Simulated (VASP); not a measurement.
# C18O in VASP: relaxation of the atoms with PBEsol

Aim: the relaxation of the atoms of C18O with PBEsol.

All numbers are computed with VASP 6.6.1; they aren't measurements. Logs are shortened: lines on timing, memory, paths and dates and some standing lists are left out, and cuts for length are marked.

### Step 1. The cell of the first run

The cell holds a slab with vacuum, 19 atoms: a = 7.398 Å, b = 7.398 Å, c = 11.000 Å, α = 90.00°, β = 90.00°, γ = 120.00°.

### Step 2. Relaxation of the atoms, PBEsol, collinear spin, ferromagnetic start

INCAR

```
SYSTEM = C18O
PREC = Accurate
ENCUT = 520
EDIFF = 1E-6
ISMEAR = -1
SIGMA = 0.05
LREAL = Auto
LASPH = .True.
NELM = 150
ALGO = Normal
ISIF = 2
LWAVE = .False.
LCHARG = .False.
ISPIN = 2
MAGMOM = 0 0 0 0 0 0 0 0 0 0 0 0 0 0 0 0 0 0 1
LORBIT = 11
GGA = PS
IBRION = 2
NSW = 45
EDIFFG = -0.08
```

KPOINTS

```
Automatic mesh
0
Gamma
  2 2 1
  0 0 0
```

POSCAR

```
C18O
1.0
    7.3980000000      0.0000000000      0.0000000000
   -3.6990000000      6.4068560000      0.0000000000
    0.0000000000      0.0000000000     11.0000000000
C O
18 1
Direct
    0.0000000000      0.0000000000      0.0909091000
    0.2222222000      0.1111111000      0.0909091000
    0.0000000000      0.3333333000      0.0909091000
    0.2222222000      0.4444444000      0.0909091000
    0.0000000000      0.6666667000      0.0909091000
    0.2222222000      0.7777778000      0.0909091000
    0.3333333000      0.0000000000      0.0909091000
    0.5555556000      0.1111111000      0.0909091000
    0.3333333000      0.3333333000      0.0909091000
    0.5555556000      0.4444444000      0.0909091000
    0.3333333000      0.6666667000      0.0909091000
    0.5555556000      0.7777778000      0.0909091000
    0.6666667000      0.0000000000      0.0909091000
    0.8888889000      0.1111111000      0.0909091000
    0.6666667000      0.3333333000      0.0909091000
    0.8888889000      0.4444444000      0.0909091000
    0.6666667000      0.6666667000      0.0909091000
    0.8888889000      0.7777778000      0.0909091000
    0.6080733000      0.9222093000      0.2127273000
```

Potentials or basis: VASP PAW PBE potentials, release 64 (C, O).

On the command line:

```bash
$ cat potpaw_PBE.64/C/POTCAR potpaw_PBE.64/O/POTCAR > POTCAR
$ mpirun -np 4 vasp_std > vasp.out
```

OUTCAR:

```text
SYSTEM = C18O
   PREC = Accurate
   ENCUT = 520
   EDIFF = 1E-6
   ISMEAR = -1
   LREAL = Auto
   LASPH = .True.
   NELM = 150
   ISIF = 2
   ISPIN = 2
   LORBIT = 11
   GGA = PS
   IBRION = 2
   NSW = 45
   EDIFFG = -0.08

 ion  position               nearest neighbor table
   1  0.000  0.000  0.091-   2 1.42  14 1.42  18 1.42
   2  0.222  0.111  0.091-   1 1.42   7 1.42   9 1.42
   3  0.000  0.333  0.091-   4 1.42  16 1.42  14 1.42
   4  0.222  0.444  0.091-   3 1.42   9 1.42  11 1.42
   5  0.000  0.667  0.091-   6 1.42  18 1.42  16 1.42
   6  0.222  0.778  0.091-   5 1.42  11 1.42   7 1.42
   7  0.333  0.000  0.091-   2 1.42   6 1.42   8 1.42
   8  0.556  0.111  0.091-  13 1.42  15 1.42   7 1.42
   9  0.333  0.333  0.091-   4 1.42   2 1.42  10 1.42
  10  0.556  0.444  0.091-  15 1.42   9 1.42  17 1.42
  11  0.333  0.667  0.091-   6 1.42  12 1.42   4 1.42
  12  0.556  0.778  0.091-  17 1.42  13 1.42  11 1.42  19 1.63
  13  0.667  0.000  0.091-  14 1.42   8 1.42  12 1.42  19 1.44
  14  0.889  0.111  0.091-  13 1.42   1 1.42   3 1.42
  15  0.667  0.333  0.091-  16 1.42  10 1.42   8 1.42
  16  0.889  0.444  0.091-  15 1.42   3 1.42   5 1.42
  17  0.667  0.667  0.091-  18 1.42  12 1.42  10 1.42
  18  0.889  0.778  0.091-  17 1.42   5 1.42   1 1.42
  19  0.608  0.922  0.213-  13 1.44  12 1.63

  LATTYP: Found a hexagonal cell.
 ALAT       =     7.3980000000
 C/A-ratio  =     1.4868883482

  Lattice vectors:

 A1 = (   7.3980000000,   0.0000000000,   0.0000000000)
 A2 = (  -3.6990000000,   6.4068560000,   0.0000000000)
 A3 = (   0.0000000000,   0.0000000000,  11.0000000000)

Analysis of symmetry for initial positions (statically):
=====================================================================
 Subroutine PRICEL returns:
 Original cell was already a primitive cell.

 Routine SETGRP: Setting up the symmetry group for a
 hexagonal supercell.

 Subroutine GETGRP returns: Found  1 space group operations
 (whereof  1 operations were pure point group operations)
 out of a pool of 24 trial point group operations.

The static configuration has the point symmetry C_1 .

Analysis of symmetry for dynamics (positions and initial velocities):
=====================================================================
 Subroutine PRICEL returns:
 Original cell was already a primitive cell.

 Routine SETGRP: Setting up the symmetry group for a
 hexagonal supercell.

 Subroutine GETGRP returns: Found  1 space group operations
 (whereof  1 operations were pure point group operations)
 out of a pool of 24 trial point group operations.

The dynamic configuration has the point symmetry C_1 .

Analysis of structural, dynamic, and magnetic symmetry:
=====================================================================
 Subroutine PRICEL returns:
 Original cell was already a primitive cell.

 Routine SETGRP: Setting up the symmetry group for a
 hexagonal supercell.

 Subroutine GETGRP returns: Found  1 space group operations
 (whereof  1 operations were pure point group operations)
 out of a pool of 24 trial point group operations.

The overall configuration has the point symmetry C_1 .

 Subroutine INISYM returns: Found  1 space group operations
 (whereof  1 operations are pure point group operations),
 and found     1 'primitive' translations

----------------------------------------------------------------------------------------

                                     Primitive cell

  volume of cell :     521.3771

  direct lattice vectors                    reciprocal lattice vectors
     7.398000000  0.000000000  0.000000000     0.135171668  0.078041398  0.000000000
    -3.699000000  6.406856000  0.000000000     0.000000000  0.156082796  0.000000000
     0.000000000  0.000000000 11.000000000     0.000000000  0.000000000  0.090909091

  length of vectors
     7.398000000  7.398000054 11.000000000     0.156082797  0.156082796  0.090909091

  position of ions in fractional coordinates (direct lattice)
     0.000000000  0.000000000  0.090909100
     0.222222200  0.111111100  0.090909100
     1.000000000  0.333333300  0.090909100
     0.222222200  0.444444400  0.090909100
     1.000000000  0.666666700  0.090909100
     0.222222200  0.777777800  0.090909100
[... 11 lines left out ...]
     0.888888900  0.777777800  0.090909100
     0.608073300  0.922209300  0.212727300

  ion indices of the primitive-cell ions
   primitive index   ion index
                 1           1
                 2           2
                 3           3
                 4           4
                 5           5
                 6           6
[... 11 lines left out ...]
                18          18
                19          19

----------------------------------------------------------------------------------------

 KPOINTS: Automatic mesh

Automatic generation of k-mesh.
[... 28 lines left out ...]
   number of dos      NEDOS =    301   number of ions     NIONS =     19
   total plane-waves  NPLWV = 263424
   dimension x,y,z NGX =    56 NGY =   56 NGZ =   84
   dimension x,y,z NGXF=   112 NGYF=  112 NGZF=  168
   ions per type =              18   1
   NGX,Y,Z   is equivalent  to a cutoff of  12.58, 12.58, 12.70 a.u.
   NGXF,Y,Z  is equivalent  to a cutoff of  25.17, 25.17, 25.39 a.u.
 SYSTEM =  C18O
   PREC   = accura    normal or accurate (medium, high low for compatibility)
   ISTART =      0    job   : 0-new  1-cont  2-samecut
   ICHARG =      2    charge: 1-file 2-atom 10-const
   ISPIN  =      2    spin polarized calculation?
   LNONCOLLINEAR =      F non collinear calculations
   LSORBIT =      F    spin-orbit coupling
   LASPH  =      T    aspherical Exc in radial PAW
   ENCUT  =  520.0 eV  38.22 Ry    6.18 a.u.  13.76 13.76 20.45*2*pi/ulx,y,z
   NELM   =    150;   NELMIN=  2; NELMDL= -5     # of ELM steps
   EDIFF  = 0.1E-05   stopping-criterion for ELM
   LREAL  =      T    real-space projection
   EDIFFG = -.8E-01   stopping-criterion for IOM
   NSW    =     45    number of steps for IOM
   IBRION =      2    ionic relax: 0-MD 1-quasi-New 2-CG
   NFREE  =      1    steps in history (QN), initial steepest desc. (CG)
   ISIF   =      2    stress and relaxation
   ISYM   =      2    0-nonsym 1-usesym 2-fastsym
   POTIM  = 0.5000    time-step for ionic-motion
   TEBEG  =    0.0;   TEEND  =   0.0 temperature during run
   PSTRESS=    0.0 pullay stress
   NELECT =      78.0000    total number of electrons
   NUPDOWN=      -1.0000    fix difference up-down
   EMIN   =  10.00;   EMAX   =-10.00  energy-range for DOS
   EFERMI =   0.00;   METHOD = LEGACY
   ISMEAR =    -1;   SIGMA  =   0.05  broadening in eV -4-tet -1-fermi 0-gaus
   EFERMI_NEDOS =   21; number of points for ismear=-14 and -15
   IALGO  =     38    algorithm
   IMIX   =      4    mixing-type and parameters
     AMIX     =   0.40;   BMIX     =  1.00
     AMIX_MAG =   1.60;   BMIX_MAG =  1.00
  volume/ion in A,a.u.               =      27.44       185.18
  Fermi-wavevector in a.u.,A,eV,Ry     =   0.869072  1.642308 10.276289  0.755286
  Thomas-Fermi vector in A             =   1.987841
   LORBIT       =     11    0 simple, 1 ext, 2 COOP (PROOUT), +10 PAW based schemes
   GGA     = PS    functional components
   LHFCALC =     F    Hartree Fock is set to
   AEXX    =    0.0000 exact exchange contribution
   IVDW    =     0    specifies the selected vdW correction
   LEPSILON=     F    determine dielectric tensor
   LRPA    =     F    only Hartree local field effects (RPA)
 conjugate gradient relaxation of ions
 spin polarized calculation
  energy-cutoff  :      520.00
  volume of cell :      521.38
 maximum number of plane-waves:     14099
 NGX is ok and might be reduce to    56

--------------------------------------- Ionic step        1  -------------------------------------------

 number of electron      77.9999999 magnetization       0.0000061

 number of electron      77.9999999 magnetization      -0.0000128

 Free energy of the ion-electron system (eV)
  ---------------------------------------------------
  ext. energy  EPLUGINS =         0.00000000
  ---------------------------------------------------
  free energy    TOTEN  =      -176.57414412 eV

  energy without entropy =     -176.53457438  energy(sigma->0) =     -176.55435925

------------------------ aborting loop because EDIFF is reached ----------------------------------------

  FORCE on cell =-STRESS in cart. coord.  units (eV):
  Direction    XX          YY          ZZ          XY          YZ          ZX
  --------------------------------------------------------------------------------------
  -------------------------------------------------------------------------------------
  Total        3.7513217      2.8212547      2.1449346      0.4554701     -2.7060799      1.5989470
  in kB       11.5277068      8.6696369      6.5913239      1.3996470     -8.3157080      4.9135194
  external PRESSURE =       8.9295558 kB  Pullay stress =       0.0000000 kB
[... 144 lines left out ...]
  FREE ENERGIE OF THE ION-ELECTRON SYSTEM (eV)
  ---------------------------------------------------
  free  energy   TOTEN  =      -177.1016715705 eV

  energy  without entropy=     -177.0840709569  energy(sigma->0) =     -177.09287126

[... ionic steps 4 to 19 ...]

--------------------------------------- Ionic step       20  -------------------------------------------

 number of electron      78.0000003 magnetization      -0.0000000

 number of electron      78.0000003 magnetization       0.0000000
[... 105 lines left out ...]
 number of electron      78.0000003 magnetization       0.0000000

 number of electron      78.0000003 magnetization      -0.0000000

 Free energy of the ion-electron system (eV)
  ---------------------------------------------------
  ext. energy  EPLUGINS =         0.00000000
  ---------------------------------------------------
  free energy    TOTEN  =      -177.80041562 eV

  energy without entropy =     -177.78219809  energy(sigma->0) =     -177.79130686

 E-fermi :  -1.6365     XC(G=0):  -4.0478

 val. band max:       -1.7371309848   @ k =   0.0000   0.0000   0.0000
 cond. band min:      -1.5355836768   @ k =   0.0000   0.0000   0.0000
 fundamental gap:      0.2015473079
 Fermi energy:        -1.6364847381

 spin component 1

 k-point     1 :       0.0000    0.0000    0.0000
  band No.  band energies     occupation
      1     -24.9094      1.00000
      2     -20.8866      1.00000
      3     -18.7255      1.00000
      4     -18.7181      1.00000
      5     -18.6455      1.00000
      6     -18.6044      1.00000
[... 205 lines left out ...]
     50       4.5033      0.00000
     51       4.6480      0.00000
 Fermi energy:        -1.6364847381

 spin component 2

 k-point     1 :       0.0000    0.0000    0.0000
  band No.  band energies     occupation
      1     -24.9094      1.00000
      2     -20.8866      1.00000
      3     -18.7255      1.00000
      4     -18.7181      1.00000
      5     -18.6455      1.00000
      6     -18.6044      1.00000
[... 205 lines left out ...]
     50       4.5033      0.00000
     51       4.6480      0.00000
 [bands above 51 left out]

------------------------ aborting loop because EDIFF is reached ----------------------------------------

  FORCE on cell =-STRESS in cart. coord.  units (eV):
  Direction    XX          YY          ZZ          XY          YZ          ZX
  --------------------------------------------------------------------------------------
  -------------------------------------------------------------------------------------
  Total        0.7140289      2.6400872     -0.2120859     -0.0406329      0.0561309     -0.0502330
  in kB        2.1941909      8.1129140     -0.6517340     -0.1248638      0.1724888     -0.1543646
  external PRESSURE =       3.2184570 kB  Pullay stress =       0.0000000 kB
[... 34 lines left out ...]
  FREE ENERGIE OF THE ION-ELECTRON SYSTEM (eV)
  ---------------------------------------------------
  free  energy   TOTEN  =      -177.8004156242 eV

  energy  without entropy=     -177.7821980885  energy(sigma->0) =     -177.79130686

 reached required accuracy - stopping structural energy minimisation

 total charge

# of ion       s       p       d       tot
------------------------------------------
    1        0.857   1.782   0.000   2.639
    2        0.859   1.782   0.000   2.641
    3        0.861   1.793   0.000   2.654
    4        0.861   1.794   0.000   2.654
    5        0.859   1.782   0.000   2.641
    6        0.857   1.782   0.000   2.639
[... 11 lines left out ...]
   18        0.857   1.782   0.000   2.639
   19        1.595   3.416   0.000   5.011
--------------------------------------------------
tot         17.015  35.511   0.000  52.526

 magnetization (x)

# of ion       s       p       d       tot
------------------------------------------
    1        0.000   0.000   0.000   0.000
    2       -0.000  -0.000   0.000  -0.000
    3        0.000  -0.000   0.000   0.000
    4        0.000  -0.000   0.000  -0.000
    5        0.000  -0.000   0.000  -0.000
    6       -0.000  -0.000   0.000  -0.000
[... 11 lines left out ...]
   18       -0.000  -0.000   0.000  -0.000
   19        0.000  -0.000   0.000  -0.000
--------------------------------------------------
tot          0.000  -0.000   0.000  -0.000
```

Wall time 32 min (4 MPI ranks of Intel Xeon Platinum 8488C (Sapphire Rapids), shared host); peak memory 0.33 GiB.

What came out:

* Free energy: -177.8004 eV
* Energy gained by relaxing: 64.5 meV/atom
* Ionic steps: 22
* Largest force after relaxing: 0.070 eV/Å
* Band gap on the k mesh: 0.20 eV
* Net moment: 0.00 μB per cell
* Valence electrons inside the program's atomic spheres: C 2.64, 2.65, 2.66, 2.58 (each value once); O 5.01

Forces on the atoms (eV/Å):
```
C    0.056  0.010 -0.001
C   -0.020 -0.031  0.014
C    0.026 -0.003  0.025
C   -0.041 -0.031 -0.048
C    0.012  0.025  0.022
C   -0.043 -0.003  0.000
C    0.008  0.012  0.043
C   -0.015  0.000  0.020
C    0.015  0.017  0.001
C    0.017 -0.003 -0.036
C    0.034 -0.013 -0.018
C   -0.014 -0.002  0.024
C    0.000  0.025  0.047
C   -0.022  0.005  0.015
C    0.017 -0.008  0.007
C   -0.013 -0.019  0.009
C   -0.013 -0.020 -0.029
C    0.022 -0.004 -0.047
O   -0.024  0.043 -0.049
```

The path:
| step | energy change (eV) | largest force (eV/Å) | pressure (GPa) |
| --- | --- | --- | --- |
| 1 | 0.0000 | 3.6505 | 0.89 |
| 2 | 0.7559 | 6.9854 | 1.52 |
| 3 | -0.5275 | 2.0952 | 0.76 |
| 4 | -0.6123 | 3.9750 | 0.90 |
| 5 | -0.8500 | 1.3469 | 0.75 |
| 6 | -0.9056 | 2.4549 | 0.95 |
| 7 | -1.0164 | 0.8044 | 0.80 |
| 8 | -1.0824 | 0.8464 | 0.71 |
| 9 | -1.0839 | 0.7490 | 0.72 |
| 10 | -1.1255 | 0.6920 | 0.66 |
| 11 | -1.1268 | 0.5395 | 0.66 |
| 12 | -1.1672 | 0.6517 | 0.55 |
| 13 | -1.1695 | 0.6906 | 0.51 |
| 14 | -1.1945 | 0.3737 | 0.43 |
| 15 | -1.1953 | 0.4388 | 0.42 |
| 16 | -1.2139 | 0.2205 | 0.42 |
| 17 | -1.2148 | 0.2207 | 0.42 |
| 18 | -1.2205 | 0.1852 | 0.40 |
| 19 | -1.2211 | 0.2130 | 0.39 |
| 20 | -1.2249 | 0.1029 | 0.33 |
| 21 | -1.2250 | 0.1186 | 0.33 |
| 22 | -1.2263 | 0.0705 | 0.32 |

Final structure:
```yaml
crystal:
  lattice:
    - [7.39800, 0.00000, 0.00000]
    - [-3.69900, 6.40686, 0.00000]
    - [0.00000, 0.00000, 11.00000]
  atoms:
    - { symbol: C, position: [0.99973, 0.00353, 0.08909] }
    - { symbol: C, position: [0.22281, 0.11442, 0.08490] }
    - { symbol: C, position: [0.00090, 0.33553, 0.08300] }
    - { symbol: C, position: [0.22104, 0.44582, 0.08428] }
    - { symbol: C, position: [0.99899, 0.66673, 0.08515] }
    - { symbol: C, position: [0.22209, 0.77759, 0.08901] }
    - { symbol: C, position: [0.33497, 0.00354, 0.08830] }
    - { symbol: C, position: [0.55257, 0.11525, 0.09002] }
    - { symbol: C, position: [0.33275, 0.33438, 0.08461] }
    - { symbol: C, position: [0.55594, 0.44567, 0.08416] }
    - { symbol: C, position: [0.32779, 0.66587, 0.09172] }
    - { symbol: C, position: [0.55251, 0.77363, 0.11470] }
    - { symbol: C, position: [0.66943, 0.00757, 0.11348] }
    - { symbol: C, position: [0.89403, 0.11532, 0.09035] }
    - { symbol: C, position: [0.66579, 0.33548, 0.08303] }
    - { symbol: C, position: [0.88902, 0.44680, 0.08363] }
    - { symbol: C, position: [0.66930, 0.66574, 0.09204] }
    - { symbol: C, position: [0.88680, 0.77754, 0.08980] }
    - { symbol: O, position: [0.61163, 0.89177, 0.22783] }
```

Levels at points of the mesh, in eV from the valence-band top:
Spin up:
| k point | band 35 | band 36 | band 37 | band 38 | band 39 | band 40 | band 41 | band 42 | band 43 | band 44 |
| --- | --- | --- | --- | --- | --- | --- | --- | --- | --- | --- |
| (0.00, 0.00, 0.00) | -3.18 | -3.02 | -2.41 | -1.06 | 0.00 | 0.20 | 1.12 | 3.06 | 3.66 | 4.80 |
| (0.50, 0.00, 0.00) | -2.96 | -2.56 | -2.37 | -2.13 | -1.66 | 1.23 | 2.08 | 2.60 | 2.61 | 3.71 |
| (0.00, 0.50, 0.00) | -2.74 | -2.61 | -2.45 | -2.07 | -1.14 | 0.48 | 2.14 | 2.57 | 2.95 | 3.53 |
| (0.50, 0.50, 0.00) | -2.96 | -2.56 | -2.37 | -2.13 | -1.66 | 1.23 | 2.08 | 2.60 | 2.61 | 3.71 |
Spin down:
```tsv
k point	band 36	band 37	band 38	band 39	band 40	band 41	band 42	band 43
(0.00, 0.00, 0.00)	-3.02	-2.41	-1.06	0.00	0.20	1.12	3.06	3.66
(0.50, 0.00, 0.00)	-2.56	-2.37	-2.13	-1.66	1.23	2.08	2.60	2.61
(0.00, 0.50, 0.00)	-2.61	-2.45	-2.07	-1.14	0.48	2.14	2.57	2.95
(0.50, 0.50, 0.00)	-2.56	-2.37	-2.13	-1.66	1.23	2.08	2.60	2.61
```

Caveat: the k points lie up to 0.49 Å⁻¹ apart; there is no dipole correction, which matters where the two faces differ; the PAW data sets were made with another functional, which shifts forces and pressure a little; the relaxation stopped at a loose force limit of 0.08 eV/Å, so its end isn't a converged minimum.
